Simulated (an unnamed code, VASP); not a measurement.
# Te2Mo: VASP beside the unnamed code

```xyz
3
Lattice="3.4350 0.0000 0.0000 -1.7175 2.9748 0.0000 0.0000 0.0000 32.0000" Properties=species:S:1:pos:R:3 pbc="T T T"
Mo    0.0000    0.0000   16.0000
Te    0.0000    1.9832   17.6750
Te    0.0000    1.9832   14.3250
```

Alike in both runs: task single point; functional PBE; dispersion D3(BJ); k mesh 9 × 9 × 1; occupations gaussian, width 0.02 eV; no spin polarisation.

|  | VASP | unnamed code |
| --- | --- | --- |
| version | VASP 6.6.1 | unnamed code |
| potentials or method | VASP PAW PBE potentials, release 64 (Mo_sv, Te), cutoff 400 eV | scalar-relativistic, plane waves, PAW |
| valence electrons in the cell | 26 | 46 |

VASP gave:

- gap on the k mesh at the Fermi level (eV): 1.14
- least direct gap on the mesh (eV): 1.14
- rms of the force components (eV/Å): 1.394

Problem. What did the unnamed code give for the same quantities?

Solution. gap on the k mesh at the Fermi level (eV): 1.15; least direct gap on the mesh (eV): 1.15; rms of the force components (eV/Å): 1.380.

Atom by atom the forces differ by 0.014 eV/Å (rms over components). VASP's potentials hold 26 valence electrons a cell and the unnamed code's 46, so a difference there can come from the potentials and not from the codes.

Spin-orbit coupling is off throughout.

How long it took:

|  | VASP | unnamed code |
| --- | --- | --- |
| wall time | not given | 10 s |
| run on | 1 core | 1 thread |
| processor | Intel Xeon 6975P-C (Granite Rapids) | Arm Neoverse V2 |
| launch command | `mpirun -np 1 vasp_std > vasp.out` | `dft run input.yaml --threads 1 --pin off --max-ram 3072MiB --backend cpu --events-out ev --progress --plain --runs-dir out` |

Each run was timed once on a shared host, so it is rough. A time includes anything else that the run computed. The unnamed code was a development build.
